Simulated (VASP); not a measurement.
Here is a VASP 6.6.1 calculation.

Contents of INCAR:

```
SYSTEM = ScGa3N2
PREC = Accurate
ENCUT = 520
EDIFF = 1E-6
ISMEAR = 0
SIGMA = 0.1
LREAL = .FALSE.
LASPH = .TRUE.
NELM = 150
ALGO = Normal
ISIF = 2
LWAVE = .FALSE.
LCHARG = .FALSE.
ISPIN = 2
MAGMOM = 0 0 0 0 1 1
LORBIT = 11
LMAXMIX = 4
GGA = PE
NBANDS = 43
```

KPOINTS

```
Automatic mesh
0
G
  4 4 4
  0 0 0
```

Contents of POSCAR:

```
ScGa3N2
1.0
    3.9188681984      0.0000000000      0.0000000000
    0.0000000000      3.9188681984      0.0000000000
    0.0000000000      0.0000000000      7.0308175557
Sc Ga N
1 3 2
Direct
    0.5000000000      0.5000000000      0.6115252058
    0.0000000000      0.5000000000      0.2333005845
    0.5000000000      0.0000000000      0.2333005845
    0.0000000000      0.0000000000      0.9502577315
    0.0000000000      0.5000000000      0.5025023568
    0.5000000000      0.0000000000      0.5025023568
```

Potentials or basis: VASP PAW PBE potentials, release 64 (Sc_sv, Ga_d, N).

Launch:

```console
$ cat potpaw_PBE.64/Sc_sv/POTCAR potpaw_PBE.64/Ga_d/POTCAR potpaw_PBE.64/N/POTCAR > POTCAR
$ mpirun -np 1 vasp_std > vasp.out
```

(1) Predict the pressure.

(2) What does it give for the net moment?

(3) What does it give for the band gap on the k mesh?

(4) Predict the largest force.

Results:

(1) 0.0 GPa.

(2) 0.00 μB per cell.

(3) zero (filled and empty bands overlap).

(4) 0.107 eV/Å.

Caveat: the k points lie up to 0.40 Å⁻¹ apart, too coarse for converged energies and pressures of a metal.

Run time: the PBE single point behind this (6 atoms in its input) took 1.9 min (wall time) on one MPI rank of Intel Xeon 6975P-C (Granite Rapids). The host was shared with other jobs.
